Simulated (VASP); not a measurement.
Here is a VASP 6.6.1 calculation.

The input POSCAR:

```
PtSe2
1.0
    3.7027862657      0.0000000000      0.0000000000
   -1.8513931328      3.2067069709      0.0000000000
    0.0000000000      0.0000000000     30.0620632936
Pt Se
1 2
Direct
    0.0000000000      0.0000000000      0.2993806484
    0.3333333333      0.6666666667      0.3432360073
    0.6666666667      0.3333333333      0.2555252894
```

INCAR.step1

```
PREC = Accurate ; ENCUT = 520
ISMEAR = 0 ; SIGMA = 0.01
LREAL = F ; LASPH = T
NELM = 100 ; LDIPOL = T
IDIPOL = 3 ; DIPOL = 0.5 0.5 0.299
NBANDS = 18 ; GGA = PE
ALGO = Normal ; EDIFF = 1E-4
LWAVE = T ; LCHARG = F
```

File INCAR.step2:

```
PREC = Accurate ; ENCUT = 520
EDIFF = 1E-6 ; ISMEAR = 0
SIGMA = 0.01 ; LREAL = F
LASPH = T ; NELM = 100
ALGO = Normal ; ISIF = 2
LWAVE = F ; LCHARG = F
LDIPOL = T ; IDIPOL = 3
DIPOL = 0.5 0.5 0.299 ; METAGGA = R2SCAN
LMIXTAU = T ; NBANDS = 18
ISTART = 1
```

File KPOINTS:

```
Automatic mesh
0
Gamma
  12 12 1
```

Potentials or basis: VASP PAW PBE potentials, release 64 (Pt, Se).

Run with:

```console
$ cat potpaw_PBE.64/Pt/POTCAR potpaw_PBE.64/Se/POTCAR > POTCAR
$ cp INCAR.step1 INCAR
$ mpirun -np 1 vasp_std > vasp.out
$ cp INCAR.step2 INCAR
$ mpirun -np 1 vasp_std > vasp.out
```

**Question.** What does it give for the band gap on the k mesh?

**Answer.** 1.60 eV (least direct gap 1.88 eV).

**Question.** Predict the largest force.

**Answer.** 0.009 eV/Å.

Forces in eV/Å, atoms in the order of the input:
```
Pt   0.000  0.000  0.000
Se   0.000  0.000  0.009
Se   0.000  0.000 -0.009
```

Caveat: the PAW data sets were made with another functional, which shifts forces and pressure a little; spin-orbit coupling is left out, which moves the levels of the heavy elements.

Timing: the r2SCAN single point behind this (3 atoms in its input) needed 14 min of wall time on one MPI rank of Intel Xeon 8259CL. The host was shared, so the time is rough.
